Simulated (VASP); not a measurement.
# Si3N4 (P6_3/m) in VASP: single point with PBEsol

Aim: the single point of Si3N4 with PBEsol.

Program: VASP 6.6.1. These are calculated values, not measurements. Logs are shortened: lines on timing, memory, paths and dates and some standing lists are left out, and cuts for length are marked.

### 1 The cell of the first run

The structure is hexagonal, space group P6_3/m (No. 176). Conventional cell: a = 7.625 Å, b = 7.625 Å, c = 2.910 Å, α = 90.00°, β = 90.00°, γ = 120.00°. Si (site symmetry m) has 4 N at 1.73 to 1.74 Å within 2.3 Å. N (site symmetry m) has 3 Si at 1.74 Å within 2.3 Å. Within 2.3 Å of N (site symmetry -6) lie 3 Si at 1.73 Å.

### 2 Single point, PBEsol

Contents of INCAR:

```
SYSTEM = Si3N4
PREC = Accurate
ENCUT = 600
EDIFF = 1E-6
ISMEAR = 0
SIGMA = 0.02
LREAL = .False.
LASPH = .True.
NELM = 120
ALGO = Normal
ISIF = 2
LWAVE = .False.
LCHARG = .False.
GGA = PS
NBANDS = 45
GGA_COMPAT = .False.
```

Contents of KPOINTS:

```
regular mesh
0
Gamma
  6 6 8
  0 0 0
```

Contents of POSCAR:

```
Si3N4
1.0
    7.6245875679      0.0000000000      0.0000000000
   -3.8122937840      6.6030865272      0.0000000000
    0.0000000000      0.0000000000      2.9103793815
Si N
6 8
Direct
    0.7675536545      0.1739345071      0.2500000000
    0.5936191474      0.7675536545      0.7500000000
    0.8260654929      0.5936191474      0.2500000000
    0.2324463455      0.8260654929      0.7500000000
    0.4063808526      0.2324463455      0.2500000000
    0.1739345071      0.4063808526      0.7500000000
    0.0296115423      0.3300013240      0.2500000000
    0.6996102183      0.0296115423      0.7500000000
    0.6699986760      0.6996102183      0.2500000000
    0.9703884577      0.6699986760      0.7500000000
    0.3003897817      0.9703884577      0.2500000000
    0.3300013240      0.3003897817      0.7500000000
    0.6666666667      0.3333333333      0.2500000000
    0.3333333333      0.6666666667      0.7500000000
```

Potentials or basis: VASP PAW PBE potentials, release 64 (Si, N).

Started as:

```
cat potpaw_PBE.64/Si/POTCAR potpaw_PBE.64/N/POTCAR > POTCAR
mpirun -np 1 vasp_std > vasp.out
```

OUTCAR:

```text
SYSTEM = Si3N4
   PREC = Accurate
   ENCUT = 600
   EDIFF = 1E-6
   ISMEAR = 0
   LREAL = .False.
   LASPH = .True.
   NELM = 120
   ISIF = 2
   GGA = PS

 ion  position               nearest neighbor table
   1  0.768  0.174  0.250-  13 1.73   8 1.74   8 1.74   7 1.74   5 3.00   3 3.00   6 3.06   6 3.06
                             2 3.06   2 3.06
   2  0.594  0.768  0.750-  14 1.73   9 1.74   9 1.74   8 1.74   6 3.00   4 3.00   3 3.06   3 3.06
                             1 3.06   1 3.06
   3  0.826  0.594  0.250-  13 1.73  10 1.74  10 1.74   9 1.74   5 3.00   1 3.00   4 3.06   4 3.06
                             2 3.06   2 3.06
   4  0.232  0.826  0.750-  14 1.73  11 1.74  11 1.74  10 1.74   2 3.00   6 3.00   3 3.06   3 3.06
                             5 3.06   5 3.06
   5  0.406  0.232  0.250-  13 1.73  12 1.74  12 1.74  11 1.74   3 3.00   1 3.00   6 3.06   6 3.06
                             4 3.06   4 3.06
   6  0.174  0.406  0.750-  14 1.73   7 1.74   7 1.74  12 1.74   2 3.00   4 3.00   1 3.06   1 3.06
                             5 3.06   5 3.06
   7  0.030  0.330  0.250-   6 1.74   6 1.74   1 1.74
   8  0.700  0.030  0.750-   1 1.74   1 1.74   2 1.74
   9  0.670  0.700  0.250-   2 1.74   2 1.74   3 1.74
  10  0.970  0.670  0.750-   3 1.74   3 1.74   4 1.74
  11  0.300  0.970  0.250-   4 1.74   4 1.74   5 1.74
  12  0.330  0.300  0.750-   5 1.74   5 1.74   6 1.74
  13  0.667  0.333  0.250-   1 1.73   3 1.73   5 1.73
  14  0.333  0.667  0.750-   4 1.73   6 1.73   2 1.73

  LATTYP: Found a hexagonal cell.
 ALAT       =     7.6245875679
 C/A-ratio  =     0.3817097457

  Lattice vectors:

 A1 = (   7.6245875679,   0.0000000000,   0.0000000000)
 A2 = (  -3.8122937840,   6.6030865272,   0.0000000000)
 A3 = (   0.0000000000,   0.0000000000,   2.9103793815)

Analysis of symmetry for initial positions (statically):
=====================================================================
 Subroutine PRICEL returns:
 Original cell was already a primitive cell.

 Routine SETGRP: Setting up the symmetry group for a
 hexagonal supercell.

 Subroutine GETGRP returns: Found 12 space group operations
 (whereof  6 operations were pure point group operations)
 out of a pool of 24 trial point group operations.

The static configuration has the point symmetry S_6 .
 The point group associated with its full space group is C_6h.

Analysis of symmetry for dynamics (positions and initial velocities):
=====================================================================
 Subroutine PRICEL returns:
 Original cell was already a primitive cell.

 Routine SETGRP: Setting up the symmetry group for a
 hexagonal supercell.

 Subroutine GETGRP returns: Found 12 space group operations
 (whereof  6 operations were pure point group operations)
 out of a pool of 24 trial point group operations.

The dynamic configuration has the point symmetry S_6 .
 The point group associated with its full space group is C_6h.

 Subroutine INISYM returns: Found 12 space group operations
 (whereof  6 operations are pure point group operations),
 and found     1 'primitive' translations

----------------------------------------------------------------------------------------

                                     Primitive cell

  volume of cell :     146.5254

  direct lattice vectors                    reciprocal lattice vectors
     7.624587568  0.000000000  0.000000000     0.131154635  0.075722164  0.000000000
    -3.812293784  6.603086527  0.000000000     0.000000000  0.151444328  0.000000000
     0.000000000  0.000000000  2.910379381     0.000000000  0.000000000  0.343597816

  length of vectors
     7.624587568  7.624587568  2.910379381     0.151444328  0.151444328  0.343597816

  position of ions in fractional coordinates (direct lattice)
     0.767553654  0.173934507  0.250000000
     0.593619147  0.767553654  0.750000000
     0.826065493  0.593619147  0.250000000
     0.232446346  0.826065493  0.750000000
     0.406380853  0.232446346  0.250000000
     0.173934507  0.406380853  0.750000000
     0.029611542  0.330001324  0.250000000
     0.699610218  0.029611542  0.750000000
     0.669998676  0.699610218  0.250000000
     0.970388458  0.669998676  0.750000000
     0.300389782  0.970388458  0.250000000
[... 33 lines left out ...]
     0.000000000  0.025240721  0.000000000     0.000000000  0.166666667  0.000000000
     0.000000000  0.000000000  0.042949727     0.000000000  0.000000000  0.125000000

  Length of vectors
     0.025240721  0.025240721  0.042949727

  Shift w.r.t. Gamma in fractional coordinates (k-lattice)
     0.000000000  0.000000000  0.000000000

 Subroutine IBZKPT returns following result:
 ===========================================

 Found     40 irreducible k-points:

 Following reciprocal coordinates:
            Coordinates               Weight
  0.000000  0.000000  0.000000      1.000000
  0.166667  0.000000  0.000000      6.000000
  0.333333  0.000000  0.000000      6.000000
  0.500000  0.000000  0.000000      3.000000
  0.166667  0.166667  0.000000      6.000000
  0.333333  0.166667  0.000000      6.000000
[... 16 lines left out ...]
 -0.333333  0.500000 -0.250000     12.000000
  0.333333  0.333333  0.250000      4.000000
 [... further k-points ...]
   k-points           NKPTS =     40   k-points in BZ     NKDIM =     40   number of bands    NBANDS=     45
   number of dos      NEDOS =    301   number of ions     NIONS =     14
   total plane-waves  NPLWV =  98304
   dimension x,y,z NGX =    64 NGY =   64 NGZ =   24
   dimension x,y,z NGXF=   128 NGYF=  128 NGZF=   48
   ions per type =               6   8
   NGX,Y,Z   is equivalent  to a cutoff of  13.95, 13.95, 13.71 a.u.
   NGXF,Y,Z  is equivalent  to a cutoff of  27.91, 27.91, 27.42 a.u.
 SYSTEM =  Si3N4
   PREC   = accura    normal or accurate (medium, high low for compatibility)
   ISTART =      0    job   : 0-new  1-cont  2-samecut
   ICHARG =      2    charge: 1-file 2-atom 10-const
   ISPIN  =      1    spin polarized calculation?
   LNONCOLLINEAR =      F non collinear calculations
   LSORBIT =      F    spin-orbit coupling
   LASPH  =      T    aspherical Exc in radial PAW
   ENCUT  =  600.0 eV  44.10 Ry    6.64 a.u.  15.23 15.23  5.81*2*pi/ulx,y,z
   NELM   =    120;   NELMIN=  2; NELMDL= -5     # of ELM steps
   EDIFF  = 0.1E-05   stopping-criterion for ELM
   LREAL  =      F    real-space projection
   EDIFFG = 0.1E-04   stopping-criterion for IOM
   NSW    =      0    number of steps for IOM
   IBRION =     -1    ionic relax: 0-MD 1-quasi-New 2-CG
   NFREE  =      0    steps in history (QN), initial steepest desc. (CG)
   ISIF   =      2    stress and relaxation
   ISYM   =      2    0-nonsym 1-usesym 2-fastsym
   POTIM  = 0.5000    time-step for ionic-motion
   TEBEG  =    0.0;   TEEND  =   0.0 temperature during run
   PSTRESS=    0.0 pullay stress
   NELECT =      64.0000    total number of electrons
   NUPDOWN=      -1.0000    fix difference up-down
   EMIN   =  10.00;   EMAX   =-10.00  energy-range for DOS
   EFERMI =   0.00;   METHOD = LEGACY
   ISMEAR =     0;   SIGMA  =   0.02  broadening in eV -4-tet -1-fermi 0-gaus
   EFERMI_NEDOS =   21; number of points for ismear=-14 and -15
   IALGO  =     38    algorithm
   IMIX   =      4    mixing-type and parameters
     AMIX     =   0.40;   BMIX     =  1.00
     AMIX_MAG =   1.60;   BMIX_MAG =  1.00
  volume/ion in A,a.u.               =      10.47        70.63
  Fermi-wavevector in a.u.,A,eV,Ry     =   1.242121  2.347268 20.991941  1.542864
  Thomas-Fermi vector in A             =   2.376489
   LORBIT       =      0    0 simple, 1 ext, 2 COOP (PROOUT), +10 PAW based schemes
   GGA     = PS    functional components
   LHFCALC =     F    Hartree Fock is set to
   AEXX    =    0.0000 exact exchange contribution
   IVDW    =     0    specifies the selected vdW correction
   LEPSILON=     F    determine dielectric tensor
   LRPA    =     F    only Hartree local field effects (RPA)
 non-spin polarized calculation
 Gauss-broadening in eV      SIGMA  =   0.02
  energy-cutoff  :      600.00
  volume of cell :      146.53
 maximum number of plane-waves:      4914
 NGX is ok and might be reduce to    64

 number of electron      63.9999995 magnetization

 Free energy of the ion-electron system (eV)
  ---------------------------------------------------
  ext. energy  EPLUGINS =         0.00000000
  ---------------------------------------------------
  free energy    TOTEN  =      -120.39825076 eV

  energy without entropy =     -120.39825076  energy(sigma->0) =     -120.39825076

 E-fermi :   6.7089     XC(G=0): -10.9919

 val. band max:        6.6051796228   @ k =   0.0000   0.0000   0.1250
 cond. band min:      10.8000426304   @ k =   0.0000   0.0000   0.0000
 fundamental gap:      4.1948630076
 Fermi energy:         6.7089016057

 k-point     1 :       0.0000    0.0000    0.0000
  band No.  band energies     occupation
      1     -11.5477      2.00000
      2     -10.0715      2.00000
      3     -10.0715      2.00000
      4      -9.4494      2.00000
      5      -9.3088      2.00000
      6      -9.3088      2.00000
[... 1117 lines left out ...]
     43      14.7531      0.00000
     44      14.7531      0.00000

 [... further k-points ...]

 [bands above 44 left out]

------------------------ aborting loop because EDIFF is reached ----------------------------------------

  FORCE on cell =-STRESS in cart. coord.  units (eV):
  Direction    XX          YY          ZZ          XY          YZ          ZX
  --------------------------------------------------------------------------------------
  -------------------------------------------------------------------------------------
  Total        0.1070128      0.1070128      0.0868694     -0.0000001      0.0000000      0.0000000
  in kB        1.1701281      1.1701281      0.9498711     -0.0000012      0.0000000      0.0000000
  external PRESSURE =       1.0967091 kB  Pullay stress =       0.0000000 kB

 VOLUME and BASIS-vectors are now :
 -----------------------------------------------------------------------------
  energy-cutoff  :      600.00
  volume of cell :      146.53
      direct lattice vectors                 reciprocal lattice vectors
     7.624587568  0.000000000  0.000000000     0.131154635  0.075722164  0.000000000
    -3.812293784  6.603086527  0.000000000     0.000000000  0.151444328  0.000000000
     0.000000000  0.000000000  2.910379381     0.000000000  0.000000000  0.343597816

 POSITION                                       TOTAL-FORCE (eV/Angst)
 -----------------------------------------------------------------------------------
      5.18919      1.14850      0.72759         0.002868     -0.000563     -0.000000
      1.59996      5.06822      2.18278         0.001921      0.002202     -0.000000
      4.03536      3.91972      0.72759        -0.000946      0.002765     -0.000000
     -1.37690      5.45458      2.18278        -0.002868      0.000563     -0.000000
      2.21233      1.53486      0.72759        -0.001921     -0.002202     -0.000000
     -0.22306      2.68337      2.18278         0.000946     -0.002765     -0.000000
     -1.03229      2.17903      0.72759        -0.004631     -0.002922     -0.000000
      5.22135      0.19553      2.18278         0.000216     -0.005471      0.000000
      2.44134      4.61959      0.72759         0.004846     -0.002549     -0.000000
      4.84458      4.42406      2.18278         0.004631      0.002922      0.000000
     -1.40906      6.40756      0.72759        -0.000216      0.005471      0.000000
      1.37095      1.98350      2.18278        -0.004846      0.002549      0.000000
      3.81229      2.20103      0.72759        -0.000000     -0.000000      0.000000
     -0.00000      4.40206      2.18278        -0.000000     -0.000000     -0.000000
 -----------------------------------------------------------------------------------
    total drift:                                0.000000     -0.000000      0.000000

  FREE ENERGIE OF THE ION-ELECTRON SYSTEM (eV)
  ---------------------------------------------------
  free  energy   TOTEN  =      -120.3982507559 eV

  energy  without entropy=     -120.3982507559  energy(sigma->0) =     -120.39825076
```

It took 10 min on 1 thread of Oxide Virtual Turin-like, shared host; peak memory 0.4 GiB.

Results:

- Free energy: -120.3983 eV
- Pressure: 0.1 GPa
- Largest force: 0.005 eV/Å
- Band gap on the k mesh: 4.19 eV (least direct gap 4.38 eV)

Forces on the atoms (eV/Å):
```
Si   0.003 -0.001  0.000
Si   0.002  0.002  0.000
Si  -0.001  0.003  0.000
Si  -0.003  0.001  0.000
Si  -0.002 -0.002  0.000
Si   0.001 -0.003  0.000
N   -0.005 -0.003  0.000
N    0.000 -0.005  0.000
N    0.005 -0.003  0.000
N    0.005  0.003  0.000
N    0.000  0.005  0.000
N   -0.005  0.003  0.000
N    0.000  0.000  0.000
N    0.000  0.000  0.000
```

Levels at points of the mesh, in eV from the valence-band top:
| k point | band 29 | band 30 | band 31 | band 32 | band 33 | band 34 | band 35 | band 36 |
| --- | --- | --- | --- | --- | --- | --- | --- | --- |
| (0.00, 0.00, 0.00) | -1.29 | -0.46 | -0.37 | -0.19 | 4.19 | 4.61 | 4.79 | 4.79 |
| (0.50, 0.00, 0.00) | -1.36 | -0.76 | -0.32 | -0.25 | 4.50 | 4.60 | 4.75 | 5.16 |
| (0.00, 0.00, 0.50) | -1.62 | -1.62 | -1.36 | -1.36 | 4.55 | 4.55 | 4.55 | 4.55 |
| (0.50, 0.00, 0.50) | -1.49 | -1.49 | -1.05 | -1.05 | 4.64 | 4.64 | 5.71 | 5.71 |

Caveat: the PAW data sets were made with another functional, which shifts forces and pressure a little. As with any semilocal functional, this PBEsol gap is likely too small.
